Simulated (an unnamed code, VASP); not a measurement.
One calculation of Mn3RhPb, two programs

Contents of INCAR:

```
ALGO     = Normal         # electronic algorithm
EDIFF    = 1E-6           # SCF threshold, eV
ENCUT    = 500            # plane-wave cutoff, eV
GGA      = PE             # functional
GGA_COMPAT= False        
ISIF     = 2              # what is computed and relaxed
ISMEAR   = 1              # smearing method
LASPH    = True           # aspherical terms in the spheres
LCHARG   = False          # write CHGCAR
LDAU     = True           # DFT+U
LDAUJ    = 0 0 0        
LDAUL    = -1 2 -1        # shell
LDAUPRINT= 1            
LDAUTYPE = 2            
LDAUU    = 0 5 0          # U, eV
LMAXMIX  = 4              # l up to which the mixer works
LREAL    = False          # projectors in reciprocal space
LWAVE    = False          # write WAVECAR
NBANDS   = 42             # bands
NELM     = 200            # most SCF steps
PREC     = Accurate       # precision mode
SIGMA    = 0.0214         # smearing width, eV
```

KPOINTS

```
k-points
0
Gamma
  4 4 4
```

Contents of POSCAR:

```
Mn3RhPb
1.0
    4.4398360000      0.0000000000      0.0000000000
    0.0000000000      4.4398360000      0.0000000000
    0.0000000000      0.0000000000      4.4398360000
Pb Rh Mn
1 1 3
Direct
    0.0000000000      0.0000000000      0.0000000000
    0.5000000000      0.5000000000      0.5000000000
    0.0000000000      0.5000000000      0.5000000000
    0.5000000000      0.0000000000      0.5000000000
    0.5000000000      0.5000000000      0.0000000000
```

Input for the unnamed code:

```yaml
crystal:
  lattice:
    - [4.439836, 0.0, 0.0]
    - [0.0, 4.439836, 0.0]
    - [0.0, 0.0, 4.439836]
  atoms:
    - { symbol: Pb, position: [0.0, 0.0, 0.0] }
    - { symbol: Rh, position: [0.5, 0.5, 0.5] }
    - { symbol: Mn, position: [0.0, 0.5, 0.5] }
    - { symbol: Mn, position: [0.5, 0.0, 0.5] }
    - { symbol: Mn, position: [0.5, 0.5, 0.0] }
  symmetry: { tolerance: 0.0003 }
kpoints:
  mp_grid: { grid: [4, 4, 4], shift: [0, 0, 0] }
magnetization:
  spin_polarized: false
scf:
  occupations: { method: methfessel_paxton, width: 0.0214 }
  mixing: { preconditioner: resta }
hamiltonian:
  pseudopotentials: { kind: paw }
  xc: pbe
  hubbard: { sites: [{ species: Rh, l: d, u_eff: 5.0 }], double_counting: fll }
basis:
  ecutwfc: 420
output:
  forces: true
  stress: true
  eigenvalues: true
```

Alike in both runs: task single point; functional PBE; k mesh 4 × 4 × 4; occupations methfessel-paxton of order 1, width 0.0214 eV; no spin polarisation; Hubbard terms Rh d U = 5.0 eV.

|  | VASP | unnamed code |
| --- | --- | --- |
| version | VASP 6.6.1 | unnamed code |
| potentials or method | VASP PAW PBE potentials, release 64 (Pb_d, Rh_pv, Mn_pv), cutoff 500 eV | PAW plane waves |
| valence electrons in the cell | 68 | 76 |

```tsv
	VASP	unnamed code	unnamed code less VASP
gap on the k mesh at the Fermi level (eV)	none	none	-
pressure (GPa)	1.5	5.0	+3.57
```

The programs project onto different local orbitals, so the same U acts differently, and such runs can settle in different states. A gap of «none» marks a metal or a gap that the smearing closes. VASP's potentials hold 68 valence electrons a cell and the unnamed code's 76, so a difference there can come from the potentials and not from the codes. The unnamed code's warnings: filled band counts differ across k points.

Spin-orbit coupling is off throughout.

How long it took:

|  | unnamed code | VASP |
| --- | --- | --- |
| wall time | 6.4 s | not given |
| run on | 1 thread | 1 core |
| processor | Arm Neoverse V1 | Intel Xeon Platinum 8375C (Ice Lake) |
| launch command | `dft run input.yaml --threads 1 --pin off --max-ram 2560MiB --backend cpu --events-out ev --progress --plain --runs-dir out` | `mpirun -np 1 vasp_std > vasp.out` |

Each run was timed once on a host shared with other jobs, which can slow it. A run may also have computed things that aren't shown. The unnamed code was a development build.
